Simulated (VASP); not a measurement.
Fe:

```
Fe
1.0
    -1.43024    1.43024    1.43024
     1.43024   -1.43024    1.43024
     1.43024    1.43024   -1.43024
Fe
1
Direct
  0.00000 0.00000 0.00000
```

Base run:

* Program: VASP 6.6.1
* Functional: PBE
* Potentials or basis: VASP PAW PBE potentials, release 64 (Fe)
* Cutoff: 600 eV
* k mesh: 13 × 13 × 13
* Occupations: fermi-dirac, width 0.05 eV
* Spin: no spin polarisation

Its results: band gap on the k mesh zero (bands 4 and 5 overlap by 1.68 eV); pressure -22.8 GPa.

The run is repeated on the same cell with these changes: occupations from fermi-dirac, width 0.05 eV to fermi-dirac, width 0.1 eV. What comes out?

Band gap on the k mesh zero (bands 4 and 5 overlap by 1.68 eV); pressure -21.9 GPa.

Caveats: the cell stands under tension; the run has no spin polarisation.

Of two timed runs behind this (PBE single point), the shorter needed 6.3 s of wall time and the longer 40 s, on one MPI rank of Intel Xeon (Emerald Rapids) or Intel Xeon 8481C. The hosts were shared with other jobs.
